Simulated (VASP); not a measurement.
# SnSe2 (C2/m) in VASP: single point with LDA

Aim: the single point of SnSe2 with LDA.

Program: VASP 6.6.1. These are calculated values, not measurements. Logs are shortened: lines on timing, memory, paths and dates and some standing lists are left out, and cuts for length are marked.

## Step 1: The cell of the first run

It takes space group C2/m (No. 12, monoclinic). Conventional cell: a = 6.848 Å, b = 3.811 Å, c = 6.137 Å, α = 90.00°, β = 90.00°, γ = 90.00°. Within 3.6 Å of Sn (site symmetry 2/m) lie 6 Se at 2.70 to 2.75 Å. Within 3.6 Å of Se (site symmetry m) lie 3 Sn at 2.70 to 2.75 Å.

## Step 2: Single point, LDA (strain +0.0375 x Voigt [0, 1, 0, 0, 0, 0])

File INCAR:

```
SYSTEM = SnSe2
ALGO     = Normal         ! electronic algorithm
EDIFF    = 1E-6           ! SCF threshold, eV
ENCUT    = 520            ! plane-wave cutoff, eV
ISIF     = 2              ! what is computed and relaxed
ISMEAR   = 0              ! smearing method
LASPH    = .True.         ! aspherical terms in the spheres
LCHARG   = .True.         ! write CHGCAR
LELF     = .True.         ! ELF
LREAL    = .False.        ! projectors in reciprocal space
LVHAR    = .True.       
LWAVE    = .False.        ! write WAVECAR
NBANDS   = 20             ! bands
NELM     = 100            ! most SCF steps
PREC     = Accurate       ! precision mode
SIGMA    = 0.05           ! smearing width, eV
```

File KPOINTS:

```
k-points
0
Gamma
  9 9 6
  0 0 0
```

File POSCAR:

```
SnSe2
1.0
    3.8109987816      0.0000000000      0.0000000000
   -1.9054993908      3.4241875746      0.0000000000
    0.0000000000      0.0000000000      6.1370000000
Sn Se
1 2
Direct
    0.0000000000      0.0000000000      0.0000000000
    0.3333333333      0.6666666667      0.2500000000
    0.6666666667      0.3333333333      0.7500000000
```

Potentials or basis: VASP PAW LDA potentials, release 64 (Sn_d, Se).

Run with:

```
cat potpaw_LDA.64/Sn_d/POTCAR potpaw_LDA.64/Se/POTCAR > POTCAR
mpirun -np 1 vasp_std > vasp.out
```

OUTCAR:

```text
SYSTEM = SnSe2
   EDIFF = 1E-6
   ENCUT = 520
   ISIF = 2
   ISMEAR = 0
   LASPH = .True.
   LREAL = .False.
   NELM = 100
   PREC = Accurate

 ion  position               nearest neighbor table
   1  0.000  0.000  0.000-   2 2.70   3 2.70   3 2.70   2 2.70   3 2.75   2 2.75
   2  0.333  0.667  0.250-   1 2.70   1 2.70   1 2.75
   3  0.667  0.333  0.750-   1 2.70   1 2.70   1 2.75

  LATTYP: Found a base centered orthorhombic cell.
 ALAT       =     3.8109987816
 B/A-ratio  =     1.7970027128
 C/A-ratio  =     1.6103390087

  Lattice vectors:

 A1 = (   1.9054993908,  -3.4241875746,   0.0000000000)
 A2 = (   1.9054993908,   3.4241875746,   0.0000000000)
 A3 = (   0.0000000000,   0.0000000000,   6.1370000000)

Analysis of symmetry for initial positions (statically):
=====================================================================
 Subroutine PRICEL returns:
 Original cell was already a primitive cell.

 Routine SETGRP: Setting up the symmetry group for a
 base centered orthorhombic supercell.

 Subroutine GETGRP returns: Found  4 space group operations
 (whereof  4 operations were pure point group operations)
 out of a pool of  8 trial point group operations.

The static configuration has the point symmetry C_2h.

Analysis of symmetry for dynamics (positions and initial velocities):
=====================================================================
 Subroutine PRICEL returns:
 Original cell was already a primitive cell.

 Routine SETGRP: Setting up the symmetry group for a
 base centered orthorhombic supercell.

 Subroutine GETGRP returns: Found  4 space group operations
 (whereof  4 operations were pure point group operations)
 out of a pool of  8 trial point group operations.

The dynamic configuration has the point symmetry C_2h.

 Subroutine INISYM returns: Found  4 space group operations
 (whereof  4 operations are pure point group operations),
 and found     1 'primitive' translations

----------------------------------------------------------------------------------------

                                     Primitive cell

  volume of cell :      80.0852

  direct lattice vectors                    reciprocal lattice vectors
     3.810998782  0.000000000  0.000000000     0.262398405  0.146020038  0.000000000
    -1.905499391  3.424187575  0.000000000     0.000000000  0.292040076  0.000000000
     0.000000000  0.000000000  6.137000000     0.000000000  0.000000000  0.162946065

  length of vectors
     3.810998782  3.918671774  6.137000000     0.300291149  0.292040076  0.162946065

  position of ions in fractional coordinates (direct lattice)
     0.000000000  0.000000000  0.000000000
     0.333333333  0.666666667  0.250000000
     0.666666667  0.333333333  0.750000000

  ion indices of the primitive-cell ions
   primitive index   ion index
                 1           1
                 2           2
                 3           3

----------------------------------------------------------------------------------------

 KPOINTS: k-points

Automatic generation of k-mesh.
 Grid dimensions read from file:
 generate k-points for:    9    9    6

 Generating k-lattice:

  Cartesian coordinates                     Fractional coordinates (reciprocal lattice)
     0.029155378  0.016224449  0.000000000     0.111111111  0.000000000  0.000000000
     0.000000000  0.032448897  0.000000000     0.000000000  0.111111111  0.000000000
     0.000000000  0.000000000  0.027157677     0.000000000  0.000000000  0.166666667

  Length of vectors
     0.033365683  0.032448897  0.027157677

  Shift w.r.t. Gamma in fractional coordinates (k-lattice)
     0.000000000  0.000000000  0.000000000

 Subroutine IBZKPT returns following result:
 ===========================================

 Found    140 irreducible k-points:

 Following reciprocal coordinates:
            Coordinates               Weight
  0.000000  0.000000  0.000000      1.000000
  0.111111  0.000000  0.000000      4.000000
  0.222222  0.000000  0.000000      4.000000
  0.333333  0.000000  0.000000      4.000000
  0.444444  0.000000  0.000000      4.000000
  0.000000  0.111111  0.000000      2.000000
[... 16 lines left out ...]
  0.333333  0.333333  0.000000      2.000000
  0.000000  0.444444  0.000000      2.000000
 [... further k-points ...]
   k-points           NKPTS =    140   k-points in BZ     NKDIM =    140   number of bands    NBANDS=     20
   number of dos      NEDOS =    301   number of ions     NIONS =      3
   total plane-waves  NPLWV =  40320
   dimension x,y,z NGX =    28 NGY =   30 NGZ =   48
   dimension x,y,z NGXF=    56 NGYF=   60 NGZF=   96
   ions per type =               1   2
   NGX,Y,Z   is equivalent  to a cutoff of  12.21, 12.73, 13.00 a.u.
   NGXF,Y,Z  is equivalent  to a cutoff of  24.43, 25.45, 26.01 a.u.
 SYSTEM =  SnSe2
   PREC   = accura    normal or accurate (medium, high low for compatibility)
   ISTART =      0    job   : 0-new  1-cont  2-samecut
   ICHARG =      2    charge: 1-file 2-atom 10-const
   ISPIN  =      1    spin polarized calculation?
   LNONCOLLINEAR =      F non collinear calculations
   LSORBIT =      F    spin-orbit coupling
   LASPH  =      T    aspherical Exc in radial PAW
   ENCUT  =  520.0 eV  38.22 Ry    6.18 a.u.   7.09  7.29 11.41*2*pi/ulx,y,z
   NELM   =    100;   NELMIN=  2; NELMDL= -5     # of ELM steps
   EDIFF  = 0.1E-05   stopping-criterion for ELM
   LREAL  =      F    real-space projection
[... 7 lines left out ...]
   TEBEG  =    0.0;   TEEND  =   0.0 temperature during run
   PSTRESS=    0.0 pullay stress
   NELECT =      26.0000    total number of electrons
   NUPDOWN=      -1.0000    fix difference up-down
   EMIN   =  10.00;   EMAX   =-10.00  energy-range for DOS
   EFERMI =   0.00;   METHOD = LEGACY
   ISMEAR =     0;   SIGMA  =   0.05  broadening in eV -4-tet -1-fermi 0-gaus
   EFERMI_NEDOS =   21; number of points for ismear=-14 and -15
   IALGO  =     38    algorithm
   IMIX   =      4    mixing-type and parameters
     AMIX     =   0.40;   BMIX     =  1.00
     AMIX_MAG =   1.60;   BMIX_MAG =  1.00
  volume/ion in A,a.u.               =      26.70       180.15
  Fermi-wavevector in a.u.,A,eV,Ry     =   1.125162  2.126248 17.224838  1.265990
  Thomas-Fermi vector in A             =   2.261838
   LORBIT       =      0    0 simple, 1 ext, 2 COOP (PROOUT), +10 PAW based schemes
   GGA     = CA    functional components
   LHFCALC =     F    Hartree Fock is set to
   AEXX    =    0.0000 exact exchange contribution
   IVDW    =     0    specifies the selected vdW correction
   LEPSILON=     F    determine dielectric tensor
   LRPA    =     F    only Hartree local field effects (RPA)
 non-spin polarized calculation
 Gauss-broadening in eV      SIGMA  =   0.05
  energy-cutoff  :      520.00
  volume of cell :       80.09
 maximum number of plane-waves:      2175
   NGX = 15   NGY = 15   NGZ = 23

 number of electron      26.0000007 magnetization

 Free energy of the ion-electron system (eV)
  ---------------------------------------------------
  ext. energy  EPLUGINS =         0.00000000
  ---------------------------------------------------
  free energy    TOTEN  =       -13.72841149 eV

  energy without entropy =      -13.72841149  energy(sigma->0) =      -13.72841149

 E-fermi :   4.0127     XC(G=0):  -9.6273

 val. band max:        3.8156063431   @ k =   0.0000   0.1111   0.0000
 cond. band min:       4.2052902827   @ k =  -0.4444   0.0000   0.3333
 fundamental gap:      0.3896839396
 Fermi energy:         4.0126736080

 k-point     1 :       0.0000    0.0000    0.0000
  band No.  band energies     occupation
      1     -17.4436      2.00000
      2     -17.4318      2.00000
      3     -17.4032      2.00000
      4     -17.3941      2.00000
      5     -17.3864      2.00000
      6     -10.0432      2.00000
[... 12 lines left out ...]
     19      12.3300      0.00000
     20      12.8229      0.00000

 k-point     2 :       0.1111    0.0000    0.0000
  band No.  band energies     occupation
      1     -17.4427      2.00000
      2     -17.4344      2.00000
      3     -17.4007      2.00000
      4     -17.3955      2.00000
      5     -17.3856      2.00000
      6      -9.9255      2.00000
[... 12 lines left out ...]
     19      12.1535      0.00000
     20      12.5558      0.00000

 k-point     3 :       0.2222    0.0000    0.0000
  band No.  band energies     occupation
      1     -17.4557      2.00000
      2     -17.4295      2.00000
      3     -17.4022      2.00000
      4     -17.3905      2.00000
      5     -17.3811      2.00000
      6      -9.5870      2.00000
[... 12 lines left out ...]
     19      11.6222      0.00000
     20      12.8548      0.00000

 k-point     4 :       0.3333    0.0000    0.0000
  band No.  band energies     occupation
      1     -17.4743      2.00000
      2     -17.4246      2.00000
      3     -17.4075      2.00000
      4     -17.3807      2.00000
      5     -17.3715      2.00000
      6      -9.0862      2.00000
[... 12 lines left out ...]
     19      12.2891      0.00000
     20      13.3030      0.00000

 k-point     5 :       0.4444    0.0000    0.0000
  band No.  band energies     occupation
      1     -17.4868      2.00000
      2     -17.4232      2.00000
      3     -17.4109      2.00000
      4     -17.3742      2.00000
      5     -17.3634      2.00000
      6      -8.5912      2.00000
[... 12 lines left out ...]
     19      13.2232      0.00000
     20      14.0575      0.00000
[... 353 lines left out ...]
      6      -8.8203      2.00000
[... 12 lines left out ...]
     19      12.0797      0.00000
     20      13.5545      0.00000

 k-point    22 :       0.2222    0.3333    0.0000
  band No.  band energies     occupation
      1     -17.4702      2.00000
      2     -17.4400      2.00000
      3     -17.3910      2.00000
      4     -17.3851      2.00000
      5     -17.3737      2.00000
      6      -8.4270      2.00000
[... 12 lines left out ...]
     19      11.6477      0.00000
     20      12.9783      0.00000

 k-point    23 :       0.3333    0.3333    0.0000
  band No.  band energies     occupation
      1     -17.4584      2.00000
      2     -17.4540      2.00000
      3     -17.3927      2.00000
      4     -17.3800      2.00000
      5     -17.3747      2.00000
      6      -8.0984      2.00000
[... 12 lines left out ...]
     19      11.7607      0.00000
     20      12.0385      0.00000

 k-point    24 :       0.0000    0.4444    0.0000
  band No.  band energies     occupation
      1     -17.4887      2.00000
      2     -17.4201      2.00000
      3     -17.4037      2.00000
      4     -17.3741      2.00000
      5     -17.3732      2.00000
      6      -8.6722      2.00000
[... 12 lines left out ...]
     19      13.0883      0.00000
     20      13.9422      0.00000

 [... further k-points ...]

------------------------ aborting loop because EDIFF is reached ----------------------------------------

  FORCE on cell =-STRESS in cart. coord.  units (eV):
  Direction    XX          YY          ZZ          XY          YZ          ZX
  --------------------------------------------------------------------------------------
  -------------------------------------------------------------------------------------
  Total       -0.6230339     -1.9040479     -0.0675061      0.0000000     -0.0332803      0.0000000
  in kB      -12.4643542    -38.0921922     -1.3505199      0.0000000     -0.6658023      0.0000000
  external PRESSURE =     -17.3023555 kB  Pullay stress =       0.0000000 kB

 VOLUME and BASIS-vectors are now :
 -----------------------------------------------------------------------------
  energy-cutoff  :      520.00
  volume of cell :       80.09
      direct lattice vectors                 reciprocal lattice vectors
     3.810998782  0.000000000  0.000000000     0.262398405  0.146020038  0.000000000
    -1.905499391  3.424187575  0.000000000     0.000000000  0.292040076  0.000000000
     0.000000000  0.000000000  6.137000000     0.000000000  0.000000000  0.162946065

 POSITION                                       TOTAL-FORCE (eV/Angst)
 -----------------------------------------------------------------------------------
      0.00000      0.00000      0.00000         0.000000      0.000000      0.000000
     -0.00000      2.28279      1.53425        -0.000000     -0.019118      0.207978
      1.90550      1.14140      4.60275        -0.000000      0.019118     -0.207978
 -----------------------------------------------------------------------------------
    total drift:                               -0.000000     -0.000000     -0.000000

  FREE ENERGIE OF THE ION-ELECTRON SYSTEM (eV)
  ---------------------------------------------------
  free  energy   TOTEN  =       -13.7284114873 eV

  energy  without entropy=      -13.7284114871  energy(sigma->0) =      -13.72841149
```

Run time: 97 s. Hardware: 1 thread of Intel Xeon Platinum 8488C (Sapphire Rapids), shared host; peak memory 0.32 GiB.

What came out:

```yaml
Free_energy: -13.7284 eV
Pressure: -1.7 GPa
Largest_force: 0.209 eV/Å
Band_gap_on_the_k_mesh: 0.39 eV (least direct gap 0.56 eV)
```

Forces on the atoms (eV/Å):
```
Sn   0.000  0.000  0.000
Se   0.000 -0.019  0.208
Se   0.000  0.019 -0.208
```

Levels at points of the mesh, in eV from the valence-band top:
```
           k point  band 9  band 10  band 11  band 12  band 13  band 14  band 15  band 16  band 17  band 18
(0.00, 0.00, 0.00)   -0.92    -0.76    -0.64    -0.45    -0.01     0.55     2.53     4.18     4.48     7.95
(0.00, 0.00, 0.50)   -2.06    -0.98    -0.86    -0.48    -0.29     1.99     2.46     3.90     4.20     7.78
```

Caveat: the cell differs from its parent crystal (strain +0.0375 x Voigt [0, 1, 0, 0, 0, 0]); semilocal functionals underestimate gaps, and a narrow one can read as zero; spin-orbit coupling is left out, which moves the levels of the heavy elements. A k mesh can miss the band edges.
